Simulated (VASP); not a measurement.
## CuO: relaxation of shape and atoms at fixed volume with PBEsol

Crystal: CuO.

```
CELL_PARAMETERS angstrom
2.82242 -0.01579 -0.00397
0.02251 2.82238 -0.00394
0.01002 0.00991 5.03269
ATOMIC_POSITIONS crystal
Cu 0.50000 0.00000 0.50000
Cu 0.00000 0.50000 0.00000
O 0.00024 0.99975 0.25000
O 0.99976 0.00025 0.75000
```

```json
{
 "Program": "VASP 6.6.1",
 "Task": "relaxation of shape and atoms at fixed volume",
 "Functional": "PBEsol",
 "Potentials or basis": "VASP PAW PBE potentials, release 64 (Cu, O)",
 "Cutoff": "600 eV",
 "k mesh": "14 × 14 × 8",
 "Occupations": "gaussian, width 0.1 eV",
 "Spin": "no spin polarisation",
 "Dipole correction": "no",
 "Further INCAR settings": "ALGO = Normal; EDIFF = 1e-07; IBRION = 2; EDIFFG = -0.01; NSW = 50; ISIF = 4"
}
```

- Energy gained by relaxing: 1.4 meV/atom
- Ionic steps: 3
- Pressure after relaxing: 11.3 GPa
- Band gap on the k mesh: zero (bands 17 and 18 overlap by 1.20 eV)

Step by step:
| step | energy change (eV) | largest force (eV/Å) | pressure (GPa) | volume (Å³) |
| --- | --- | --- | --- | --- |
| 1 | 0.0000 | 0.0006 | 12.47 | 40.09 |
| 2 | -0.0041 | 0.0005 | 11.88 | 40.09 |
| 3 | -0.0056 | 0.0003 | 11.26 | 40.09 |

Final structure:
```xyz
4
Lattice="2.8033 -0.0156 -0.0039 0.0224 2.8033 -0.0039 0.0102 0.0101 5.1016" Properties=species:S:1:pos:R:3 pbc="T T T"
Cu    1.4067   -0.0028    2.5489
Cu    0.0112    1.4016   -0.0019
O     0.0257    2.8050    1.2715
O     2.8102   -0.0073    3.8223
```

Levels at points of the mesh, in eV from the Fermi level:
```csv
k point,band 13,band 14,band 15,band 16,band 17,band 18,band 19,band 20,band 21
"(0.00, 0.00, 0.00)",-2.72,-2.66,-2.57,-2.28,0.69,0.70,1.63,6.17,7.57
"(0.50, 0.00, 0.00)",-2.46,-2.16,-1.75,-1.67,0.23,0.44,3.19,6.25,6.86
"(0.50, 0.50, 0.00)",-2.57,-2.57,-1.69,-1.27,-1.27,1.27,1.80,7.05,10.24
"(0.00, 0.00, 0.50)",-2.61,-2.61,-1.69,-1.69,0.04,0.04,3.72,3.72,11.71
"(0.50, 0.00, 0.50)",-2.69,-2.65,-2.22,-2.00,-0.08,0.71,4.05,6.16,8.42
"(0.50, 0.50, 0.50)",-2.25,-2.25,-1.52,-1.52,-0.47,-0.47,3.76,3.76,11.49
```

Run time: 19 min on 1 thread of Oxide Virtual Turin-like Processor, on a shared host, peak memory 0.44 GiB.

Caveat: the PAW data sets were made with another functional, which shifts forces and pressure a little; semilocal functionals often make such compounds metallic where correlation or magnetic order opens a gap, which also shifts bond lengths. With open d or f shells a metallic result of PBEsol can be an artefact of self-interaction; +U or a hybrid may open a gap.
